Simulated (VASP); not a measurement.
# BN (F-43m) in VASP: further runs, part 2 of 2

VASP 6.6.1. The steps go on from the part before.

### Step 4. Single point, LDA

This run uses another cell than the first one, of 5.73 Å³/atom.

INCAR reads:

```
SYSTEM = BN
ALGO = Normal
EDIFF = 1E-6
ENCUT = 600
GGA = CA
GGA_COMPAT = .False.
ISIF = 2
ISMEAR = 0
LASPH = .True.
LCHARG = .False.
LREAL = .False.
LWAVE = .False.
NBANDS = 11
NELM = 120
PREC = Accurate
SIGMA = 0.02
```

KPOINTS reads:

```
k-points
0
Gamma
  12 12 12
  0 0 0
```

POSCAR reads:

```
BN
1.0
    0.0000000000      1.7899407191      1.7899407191
    1.7899407191      0.0000000000      1.7899407191
    1.7899407191      1.7899407191      0.0000000000
B N
1 1
Direct
    0.0000000000      0.0000000000      0.0000000000
    0.2500000000      0.2500000000      0.2500000000
```

Potentials or basis: VASP PAW LDA potentials, release 64 (B, N).

Started as:

```sh
cat potpaw_LDA.64/B/POTCAR potpaw_LDA.64/N/POTCAR > POTCAR
mpirun -np 1 vasp_std > vasp.out
```

OUTCAR:

```text
SYSTEM = BN
   EDIFF = 1E-6
   ENCUT = 600
   GGA = CA
   ISIF = 2
   ISMEAR = 0
   LASPH = .True.
   LREAL = .False.
   NELM = 120
   PREC = Accurate

 ion  position               nearest neighbor table
   1  0.000  0.000  0.000-   2 1.55   2 1.55   2 1.55   2 1.55
   2  0.250  0.250  0.250-   1 1.55   1 1.55   1 1.55   1 1.55

  LATTYP: Found a face centered cubic cell.
 ALAT       =     3.5798814382

  Lattice vectors:

 A1 = (   0.0000000000,   1.7899407191,   1.7899407191)
 A2 = (   1.7899407191,   0.0000000000,   1.7899407191)
 A3 = (   1.7899407191,   1.7899407191,   0.0000000000)

Analysis of symmetry for initial positions (statically):
=====================================================================
 Subroutine PRICEL returns:
 Original cell was already a primitive cell.

 Routine SETGRP: Setting up the symmetry group for a
 face centered cubic supercell.

 Subroutine GETGRP returns: Found 24 space group operations
 (whereof 24 operations were pure point group operations)
 out of a pool of 48 trial point group operations.

The static configuration has the point symmetry T_d .

Analysis of symmetry for dynamics (positions and initial velocities):
=====================================================================
 Subroutine PRICEL returns:
 Original cell was already a primitive cell.

 Routine SETGRP: Setting up the symmetry group for a
 face centered cubic supercell.

 Subroutine GETGRP returns: Found 24 space group operations
 (whereof 24 operations were pure point group operations)
 out of a pool of 48 trial point group operations.

The dynamic configuration has the point symmetry T_d .

 Subroutine INISYM returns: Found 24 space group operations
 (whereof 24 operations are pure point group operations),
 and found     1 'primitive' translations

----------------------------------------------------------------------------------------

                                     Primitive cell

  volume of cell :      11.4695

[... 115 lines left out ...]
   AEXX    =    0.0000 exact exchange contribution
   IVDW    =     0    specifies the selected vdW correction
   LEPSILON=     F    determine dielectric tensor
   LRPA    =     F    only Hartree local field effects (RPA)
 non-spin polarized calculation
 Gauss-broadening in eV      SIGMA  =   0.02
  energy-cutoff  :      600.00
  volume of cell :       11.47
 maximum number of plane-waves:       392
   NGX = 11   NGY = 11   NGZ = 11

 number of electron       7.9999999 magnetization

 Free energy of the ion-electron system (eV)
  ---------------------------------------------------
  ext. energy  EPLUGINS =         0.00000000
  ---------------------------------------------------
  free energy    TOTEN  =       -19.41623727 eV

  energy without entropy =      -19.41623727  energy(sigma->0) =      -19.41623727

 E-fermi :   7.8639     XC(G=0): -13.2462

 val. band max:        7.7587233139   @ k =   0.0000   0.0000   0.0000
 cond. band min:      12.1368312161   @ k =   0.5000   0.5000   0.0000
 fundamental gap:      4.3781079023
 Fermi energy:         7.8639084826

 k-point     1 :       0.0000    0.0000    0.0000
  band No.  band energies     occupation
      1     -12.6458      2.00000
      2       7.7587      2.00000
      3       7.7587      2.00000
      4       7.7587      2.00000
      5      16.5806      0.00000
      6      16.5806      0.00000
      7      16.5806      0.00000
      8      18.6784      0.00000
      9      32.8057      0.00000
     10      35.9090      0.00000
     11      35.9090      0.00000
[... 309 lines left out ...]
 k-point    24 :      -0.4167    0.1667    0.0000
  band No.  band energies     occupation
      1      -7.8481      2.00000
      2      -2.5110      2.00000
      3       3.5449      2.00000
      4       5.1027      2.00000
      5      17.0907      0.00000
      6      20.0757      0.00000
      7      20.3094      0.00000
      8      23.6605      0.00000
      9      28.8633      0.00000
     10      33.3023      0.00000
     11      34.7438      0.00000

 [... further k-points ...]

------------------------ aborting loop because EDIFF is reached ----------------------------------------

  FORCE on cell =-STRESS in cart. coord.  units (eV):
  Direction    XX          YY          ZZ          XY          YZ          ZX
  --------------------------------------------------------------------------------------
  -------------------------------------------------------------------------------------
  Total        0.0708266      0.0708266      0.0708266     -0.0000000      0.0000000     -0.0000000
  in kB        9.8937552      9.8937552      9.8937552     -0.0000000      0.0000000     -0.0000000
  external PRESSURE =       9.8937552 kB  Pullay stress =       0.0000000 kB

 VOLUME and BASIS-vectors are now :
 -----------------------------------------------------------------------------
  energy-cutoff  :      600.00
  volume of cell :       11.47
      direct lattice vectors                 reciprocal lattice vectors
     0.000000000  1.789940719  1.789940719    -0.279338860  0.279338860  0.279338860
     1.789940719  0.000000000  1.789940719     0.279338860 -0.279338860  0.279338860
     1.789940719  1.789940719  0.000000000     0.279338860  0.279338860 -0.279338860

 POSITION                                       TOTAL-FORCE (eV/Angst)
 -----------------------------------------------------------------------------------
      0.00000      0.00000      0.00000        -0.000000      0.000000      0.000000
      0.89497      0.89497      0.89497         0.000000     -0.000000     -0.000000
 -----------------------------------------------------------------------------------
    total drift:                               -0.000000     -0.000000     -0.000000

  FREE ENERGIE OF THE ION-ELECTRON SYSTEM (eV)
  ---------------------------------------------------
  free  energy   TOTEN  =       -19.4162372734 eV

  energy  without entropy=      -19.4162372734  energy(sigma->0) =      -19.41623727
```

Wall time 5.5 s (1 thread of Intel Xeon (Emerald Rapids), shared host); peak memory 0.12 GiB.

What came out:

```
Free energy            : -19.4162 eV
Pressure               : 1.0 GPa
Band gap on the k mesh : 4.38 eV (least direct gap 8.82 eV)
```

Levels at points of the mesh, in eV from the valence-band top:
| k point | band 1 | band 2 | band 3 | band 4 | band 5 | band 6 | band 7 | band 8 | band 9 |
| --- | --- | --- | --- | --- | --- | --- | --- | --- | --- |
| (0.00, 0.00, 0.00) | -20.40 | 0.00 | 0.00 | 0.00 | 8.82 | 8.82 | 8.82 | 10.92 | 25.05 |
| (0.50, 0.00, 0.00) | -15.98 | -10.98 | -2.00 | -2.00 | 10.60 | 10.73 | 10.73 | 15.31 | 23.51 |
| (0.50, 0.50, 0.00) | -14.57 | -9.08 | -5.07 | -5.07 | 4.38 | 9.31 | 18.15 | 18.15 | 21.01 |

A k mesh can miss the band edges.

### Step 5. The runs side by side

```tsv
task	cell	k mesh	smearing	gap on the mesh (eV)	pressure (GPa)
relaxation of cell and atoms	relaxed from a = 2.564 Å, angles 60.0°, 2 atoms	10 × 10 × 10	gaussian 0.1 eV	4.38	-0.1
single point	a = 2.531 Å, angles 60.0°, 2 atoms	10 × 10 × 10	gaussian 0.1 eV	4.38	1.0
single point	a = 2.531 Å, angles 60.0°, 2 atoms	12 × 12 × 12	gaussian 0.02 eV	4.38	1.0
```

Alike in all rows: level LDA; potentials or basis VASP PAW LDA potentials, release 64 (B, N); no spin polarisation; cutoff (eV) 600.

Total energies depend on the potentials used, so only differences within one code and one set of settings carry meaning.
